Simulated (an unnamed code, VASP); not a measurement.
# One calculation of BAs, two programs

```xyz
2
Lattice="-0.0159 2.3759 2.3759 2.3759 -0.0159 2.3759 2.3759 2.3759 -0.0159" Properties=species:S:1:pos:R:3 pbc="T T T"
B    -0.0014   -0.0014   -0.0014
As    1.1854    1.1854    1.1854
```

Change from the starting cell: shear_111 strain -1.0%.

Alike in both runs: task single point; functional r2SCAN; k mesh 10 × 10 × 10; no spin polarisation.

|  | VASP | unnamed code |
| --- | --- | --- |
| version | VASP 6.6.1 | unnamed code |
| potentials or method | VASP PAW PBE potentials, release 64 (B, As) | plane waves, PAW |
| plane-wave cutoff (eV) | 520 | 500 |
| occupations | gaussian, width 0.01 eV | fixed |
| valence electrons in the cell | 8 | 18 |

|  | VASP | unnamed code | unnamed code less VASP |
| --- | --- | --- | --- |
| gap on the k mesh at the Fermi level (eV) | 1.31 | 1.31 | +0.001 |
| pressure (GPa) | 1.7 | 1.5 | -0.27 |
| traceless stress, the component that is largest in VASP (GPa) | 1.08 | 1.08 | -0.006 |

VASP's potentials were made for PBE, not for r2SCAN. VASP's potentials hold 8 valence electrons a cell and the unnamed code's 18, so a difference there can come from the potentials and not from the codes.

Time and hardware:

- unnamed code: 2.8 s of wall time on 2 threads (processor not recorded), started by `dft run input.yaml --threads 2 --pin off --max-ram 2211MiB --backend cpu --events-out ev --progress --plain --runs-dir out`.

Each run was timed once on a host shared with other jobs, which can slow it. A time includes anything else that the run computed. The unnamed code was a development build. These times show the scale of the cost.
